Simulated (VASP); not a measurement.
# AlAs (F-43m) in VASP: further runs

The runs below take AlAs through single point, relaxation of cell and atoms, with PBEsol.

Program: VASP 6.6.1. These are calculated values, not measurements. Logs are shortened: lines on timing, memory, paths and dates and some standing lists are left out, and cuts for length are marked.

## Step 1: The cell of the first run

The structure is cubic, space group F-43m (No. 216). Conventional cell: a = 5.470 Å, b = 5.470 Å, c = 5.470 Å, α = 90.00°, β = 90.00°, γ = 90.00°. As (site symmetry -43m) has 4 Al at 2.37 Å within 3.1 Å. Al (site symmetry -43m) has 4 As at 2.37 Å within 3.1 Å.

## Step 2: Single point, PBEsol

INCAR reads:

```
  ALGO = Normal
  EDIFF = 1E-6
  ENCUT = 500
  GGA = PS
  GGA_COMPAT = False
  ISIF = 2
  ISMEAR = -1
  LASPH = True
  LCHARG = False
  LREAL = False
  LWAVE = False
  NBANDS = 11
  NELM = 120
  PREC = Accurate
  SIGMA = 0.05
```

KPOINTS reads:

```
k-points
0
Gamma
  8 8 8
```

POSCAR reads:

```
AlAs
1.0
    0.0000000000      2.7348889126      2.7348889126
    2.7348889126      0.0000000000      2.7348889126
    2.7348889126      2.7348889126      0.0000000000
As Al
1 1
Direct
    0.7500000000      0.7500000000      0.7500000000
    0.0000000000      0.0000000000      0.0000000000
```

Potentials or basis: VASP PAW PBE potentials, release 64 (As, Al).

Run with:

```console
$ cat potpaw_PBE.64/As/POTCAR potpaw_PBE.64/Al/POTCAR > POTCAR
$ mpirun -np 1 vasp_std > vasp.out
```

OUTCAR:

```text
EDIFF = 1E-6
   ENCUT = 500
   GGA = PS
   ISIF = 2
   ISMEAR = -1
   LASPH = True
   LREAL = False
   NELM = 120
   PREC = Accurate

 ion  position               nearest neighbor table
   1  0.750  0.750  0.750-   2 2.37   2 2.37   2 2.37   2 2.37
   2  0.000  0.000  0.000-   1 2.37   1 2.37   1 2.37   1 2.37

  LATTYP: Found a face centered cubic cell.
 ALAT       =     5.4697778252

  Lattice vectors:

 A1 = (   0.0000000000,   2.7348889126,   2.7348889126)
 A2 = (   2.7348889126,   0.0000000000,   2.7348889126)
 A3 = (   2.7348889126,   2.7348889126,   0.0000000000)

Analysis of symmetry for initial positions (statically):
=====================================================================
 Subroutine PRICEL returns:
 Original cell was already a primitive cell.

 Routine SETGRP: Setting up the symmetry group for a
 face centered cubic supercell.

 Subroutine GETGRP returns: Found 24 space group operations
 (whereof 24 operations were pure point group operations)
 out of a pool of 48 trial point group operations.

The static configuration has the point symmetry T_d .

Analysis of symmetry for dynamics (positions and initial velocities):
=====================================================================
 Subroutine PRICEL returns:
 Original cell was already a primitive cell.

 Routine SETGRP: Setting up the symmetry group for a
 face centered cubic supercell.

 Subroutine GETGRP returns: Found 24 space group operations
 (whereof 24 operations were pure point group operations)
 out of a pool of 48 trial point group operations.

The dynamic configuration has the point symmetry T_d .

 Subroutine INISYM returns: Found 24 space group operations
 (whereof 24 operations are pure point group operations),
 and found     1 'primitive' translations

----------------------------------------------------------------------------------------

                                     Primitive cell

  volume of cell :      40.9118

  direct lattice vectors                    reciprocal lattice vectors
     0.000000000  2.734888913  2.734888913    -0.182822782  0.182822782  0.182822782
     2.734888913  0.000000000  2.734888913     0.182822782 -0.182822782  0.182822782
     2.734888913  2.734888913  0.000000000     0.182822782  0.182822782 -0.182822782

  length of vectors
     3.867716992  3.867716992  3.867716992     0.316658348  0.316658348  0.316658348

  position of ions in fractional coordinates (direct lattice)
     0.750000000  0.750000000  0.750000000
     0.000000000  0.000000000  0.000000000

  ion indices of the primitive-cell ions
   primitive index   ion index
                 1           1
                 2           2

----------------------------------------------------------------------------------------

 KPOINTS: k-points

Automatic generation of k-mesh.
 Grid dimensions read from file:
 generate k-points for:    8    8    8

 Generating k-lattice:

  Cartesian coordinates                     Fractional coordinates (reciprocal lattice)
    -0.022852848  0.022852848  0.022852848     0.125000000  0.000000000  0.000000000
     0.022852848 -0.022852848  0.022852848     0.000000000  0.125000000  0.000000000
     0.022852848  0.022852848 -0.022852848     0.000000000  0.000000000  0.125000000

  Length of vectors
     0.039582293  0.039582293  0.039582293

  Shift w.r.t. Gamma in fractional coordinates (k-lattice)
     0.000000000  0.000000000  0.000000000

 Subroutine IBZKPT returns following result:
 ===========================================

 Found     29 irreducible k-points:

 Following reciprocal coordinates:
            Coordinates               Weight
  0.000000  0.000000  0.000000      1.000000
  0.125000  0.000000  0.000000      8.000000
  0.250000  0.000000  0.000000      8.000000
  0.375000  0.000000  0.000000      8.000000
  0.500000  0.000000  0.000000      4.000000
  0.125000  0.125000  0.000000      6.000000
[... 16 lines left out ...]
  0.500000  0.250000  0.125000     48.000000
 -0.375000  0.250000  0.125000     24.000000
 [... further k-points ...]
   k-points           NKPTS =     29   k-points in BZ     NKDIM =     29   number of bands    NBANDS=     11
   number of dos      NEDOS =    301   number of ions     NIONS =      2
   total plane-waves  NPLWV =  21952
   dimension x,y,z NGX =    28 NGY =   28 NGZ =   28
   dimension x,y,z NGXF=    56 NGYF=   56 NGZF=   56
   ions per type =               1   1
   NGX,Y,Z   is equivalent  to a cutoff of  12.04, 12.04, 12.04 a.u.
   NGXF,Y,Z  is equivalent  to a cutoff of  24.07, 24.07, 24.07 a.u.
 SYSTEM =  unknown system
   PREC   = accura    normal or accurate (medium, high low for compatibility)
   ISTART =      0    job   : 0-new  1-cont  2-samecut
   ICHARG =      2    charge: 1-file 2-atom 10-const
   ISPIN  =      1    spin polarized calculation?
   LNONCOLLINEAR =      F non collinear calculations
   LSORBIT =      F    spin-orbit coupling
   LASPH  =      T    aspherical Exc in radial PAW
   ENCUT  =  500.0 eV  36.75 Ry    6.06 a.u.   7.05  7.05  7.05*2*pi/ulx,y,z
   NELM   =    120;   NELMIN=  2; NELMDL= -5     # of ELM steps
   EDIFF  = 0.1E-05   stopping-criterion for ELM
   LREAL  =      F    real-space projection
   EDIFFG = 0.1E-04   stopping-criterion for IOM
   NSW    =      0    number of steps for IOM
   IBRION =     -1    ionic relax: 0-MD 1-quasi-New 2-CG
   NFREE  =      0    steps in history (QN), initial steepest desc. (CG)
   ISIF   =      2    stress and relaxation
   ISYM   =      2    0-nonsym 1-usesym 2-fastsym
   POTIM  = 0.5000    time-step for ionic-motion
   TEBEG  =    0.0;   TEEND  =   0.0 temperature during run
   PSTRESS=    0.0 pullay stress
   NELECT =       8.0000    total number of electrons
   NUPDOWN=      -1.0000    fix difference up-down
   EMIN   =  10.00;   EMAX   =-10.00  energy-range for DOS
   EFERMI =   0.00;   METHOD = LEGACY
   ISMEAR =    -1;   SIGMA  =   0.05  broadening in eV -4-tet -1-fermi 0-gaus
   EFERMI_NEDOS =   21; number of points for ismear=-14 and -15
   IALGO  =     38    algorithm
   IMIX   =      4    mixing-type and parameters
     AMIX     =   0.40;   BMIX     =  1.00
     AMIX_MAG =   1.60;   BMIX_MAG =  1.00
  volume/ion in A,a.u.               =      20.46       138.04
  Fermi-wavevector in a.u.,A,eV,Ry     =   0.950215  1.795646 12.284812  0.902908
  Thomas-Fermi vector in A             =   2.078571
   LORBIT       =      0    0 simple, 1 ext, 2 COOP (PROOUT), +10 PAW based schemes
   GGA     = PS    functional components
   LHFCALC =     F    Hartree Fock is set to
   AEXX    =    0.0000 exact exchange contribution
   IVDW    =     0    specifies the selected vdW correction
   LEPSILON=     F    determine dielectric tensor
   LRPA    =     F    only Hartree local field effects (RPA)
 non-spin polarized calculation
  energy-cutoff  :      500.00
  volume of cell :       40.91
 maximum number of plane-waves:      1056
   NGX = 15   NGY = 15   NGZ = 15

 number of electron       8.0000001 magnetization

 Free energy of the ion-electron system (eV)
  ---------------------------------------------------
  ext. energy  EPLUGINS =         0.00000000
  ---------------------------------------------------
  free energy    TOTEN  =        -9.91804538 eV

  energy without entropy =       -9.91804516  energy(sigma->0) =       -9.91804527

 E-fermi :   5.2886     XC(G=0):  -9.5977

 val. band max:        4.7210892427   @ k =   0.0000   0.0000   0.0000
 cond. band min:       5.8432979216   @ k =   0.5000   0.5000   0.0000
 fundamental gap:      1.1222086789
 Fermi energy:         5.2885752536

 k-point     1 :       0.0000    0.0000    0.0000
  band No.  band energies     occupation
      1      -7.7817      2.00000
      2       4.7211      1.99998
      3       4.7211      1.99998
      4       4.7211      1.99998
      5       7.5310      0.00000
      6       9.1613      0.00000
      7       9.1613      0.00000
      8       9.1613      0.00000
      9      13.9154      0.00000
     10      13.9154      0.00000
     11      14.0259      0.00000

 k-point     2 :       0.1250    0.0000    0.0000
  band No.  band energies     occupation
      1      -7.6071      2.00000
      2       3.2534      2.00000
      3       4.5424      2.00000
      4       4.5424      2.00000
      5       8.0846      0.00000
      6       9.4720      0.00000
      7       9.4720      0.00000
      8       9.7632      0.00000
      9      13.2234      0.00000
     10      13.2234      0.00000
     11      14.7125      0.00000

 k-point     3 :       0.2500    0.0000    0.0000
  band No.  band energies     occupation
      1      -7.1171      2.00000
      2       1.1079      2.00000
      3       4.1947      2.00000
      4       4.1947      2.00000
      5       7.7146      0.00000
      6       9.7890      0.00000
      7       9.7890      0.00000
      8      11.7382      0.00000
      9      13.1419      0.00000
     10      13.1419      0.00000
     11      14.2923      0.00000

 k-point     4 :       0.3750    0.0000    0.0000
  band No.  band energies     occupation
      1      -6.4648      2.00000
      2      -0.6343      2.00000
      3       3.9206      2.00000
      4       3.9206      2.00000
      5       7.3338      0.00000
      6       9.5708      0.00000
      7       9.5708      0.00000
      8      12.5806      0.00000
      9      14.6191      0.00000
     10      14.6191      0.00000
     11      15.1132      0.00000
[... 239 lines left out ...]
 k-point    22 :       0.3750    0.2500    0.1250
  band No.  band energies     occupation
      1      -6.7036      2.00000
      2       0.7666      2.00000
      3       2.5170      2.00000
      4       3.6390      2.00000
      5       8.3560      0.00000
      6       9.4201      0.00000
      7      10.0615      0.00000
      8      11.6121      0.00000
      9      13.2796      0.00000
     10      15.6311      0.00000
     11      17.4266      0.00000

 k-point    23 :       0.5000    0.2500    0.1250
  band No.  band energies     occupation
      1      -6.1095      2.00000
      2      -0.4001      2.00000
      3       1.8882      2.00000
      4       3.1957      2.00000
      5       8.4819      0.00000
      6       9.3574      0.00000
      7      10.7580      0.00000
      8      11.8998      0.00000
      9      14.5445      0.00000
     10      15.7469      0.00000
     11      17.3523      0.00000

 k-point    24 :      -0.3750    0.2500    0.1250
  band No.  band energies     occupation
      1      -5.7899      2.00000
      2      -0.9759      2.00000
      3       1.7398      2.00000
      4       2.9817      2.00000
      5       8.5004      0.00000
      6       9.0479      0.00000
      7      11.7715      0.00000
      8      12.7176      0.00000
      9      13.4700      0.00000
     10      16.0645      0.00000
     11      17.6097      0.00000

 [... further k-points ...]
[... 5 lines left out ...]
  --------------------------------------------------------------------------------------
  -------------------------------------------------------------------------------------
  Total        2.6791373      2.6791373      2.6791373      0.0000000      0.0000000      0.0000000
  in kB      104.9195678    104.9195678    104.9195678      0.0000000      0.0000000      0.0000000
  external PRESSURE =     104.9195678 kB  Pullay stress =       0.0000000 kB

 VOLUME and BASIS-vectors are now :
 -----------------------------------------------------------------------------
  energy-cutoff  :      500.00
  volume of cell :       40.91
      direct lattice vectors                 reciprocal lattice vectors
     0.000000000  2.734888913  2.734888913    -0.182822782  0.182822782  0.182822782
     2.734888913  0.000000000  2.734888913     0.182822782 -0.182822782  0.182822782
     2.734888913  2.734888913  0.000000000     0.182822782  0.182822782 -0.182822782

 POSITION                                       TOTAL-FORCE (eV/Angst)
 -----------------------------------------------------------------------------------
      4.10233      4.10233      4.10233        -0.000000     -0.000000     -0.000000
      0.00000      0.00000      0.00000         0.000000      0.000000      0.000000
 -----------------------------------------------------------------------------------
    total drift:                               -0.000000     -0.000000     -0.000000

  FREE ENERGIE OF THE ION-ELECTRON SYSTEM (eV)
  ---------------------------------------------------
  free  energy   TOTEN  =        -9.9180453849 eV

  energy  without entropy=       -9.9180451601  energy(sigma->0) =       -9.91804527
```

Wall time 26 s (1 thread of Intel Xeon 8259CL, shared host); peak memory 0.16 GiB.

What came out:

```
Free energy            : -9.9180 eV
Pressure               : 10.5 GPa
Band gap on the k mesh : 1.12 eV (least direct gap 2.81 eV)
```

Caveat: the cell stands under pressure; the PAW data sets were made with another functional, which shifts forces and pressure a little. A k mesh can miss the band edges.

## Step 3: Single point, PBEsol

This run uses another cell than the first one, of 22.84 Å³/atom.

INCAR reads:

```
ALGO     = Normal         # electronic algorithm
EDIFF    = 1E-6           # SCF threshold, eV
ENCUT    = 500            # plane-wave cutoff, eV
GGA      = PS             # functional
GGA_COMPAT= F            
ISIF     = 2              # what is computed and relaxed
ISMEAR   = -1             # smearing method
LASPH    = T              # aspherical terms in the spheres
LCHARG   = F              # write CHGCAR
LREAL    = F              # projectors in reciprocal space
LWAVE    = F              # write WAVECAR
NBANDS   = 11             # bands
NELM     = 120            # most SCF steps
PREC     = Accurate       # precision mode
SIGMA    = 0.05           # smearing width, eV
```

KPOINTS is that of step 2.

POSCAR reads:

```
AlAs
1.0
    0.0000000000      2.8371060308      2.8371060308
    2.8371060308      0.0000000000      2.8371060308
    2.8371060308      2.8371060308      0.0000000000
As Al
1 1
Direct
    0.7500000000      0.7500000000      0.7500000000
    0.0000000000      0.0000000000      0.0000000000
```

Potentials or basis: VASP PAW PBE potentials, release 64 (As, Al).

Run with:

```console
$ cat potpaw_PBE.64/As/POTCAR potpaw_PBE.64/Al/POTCAR > POTCAR
$ mpirun -np 1 vasp_std > vasp.out
```

Wall time 35 s (1 thread of Intel Xeon 8259CL, shared host); peak memory 0.17 GiB.

The run converged. Its results:

```yaml
Free_energy: -10.0647 eV
Pressure: 0.3 GPa
Band_gap_on_the_k_mesh: 1.33 eV (least direct gap 1.92 eV)
```

Levels at points of the mesh, in eV from the valence-band top:
```csv
k point,band 2,band 3,band 4,band 5,band 6,band 7
"(0.00, 0.00, 0.00)",0.00,0.00,0.00,1.92,4.25,4.25
"(0.50, 0.00, 0.00)",-5.57,-0.82,-0.82,2.05,4.63,4.63
"(0.50, 0.50, 0.00)",-5.42,-2.17,-2.17,1.33,2.22,10.23
```

Caveat: the PAW data sets were made with another functional, which shifts forces and pressure a little.

(Continued in part 2 of 2.)
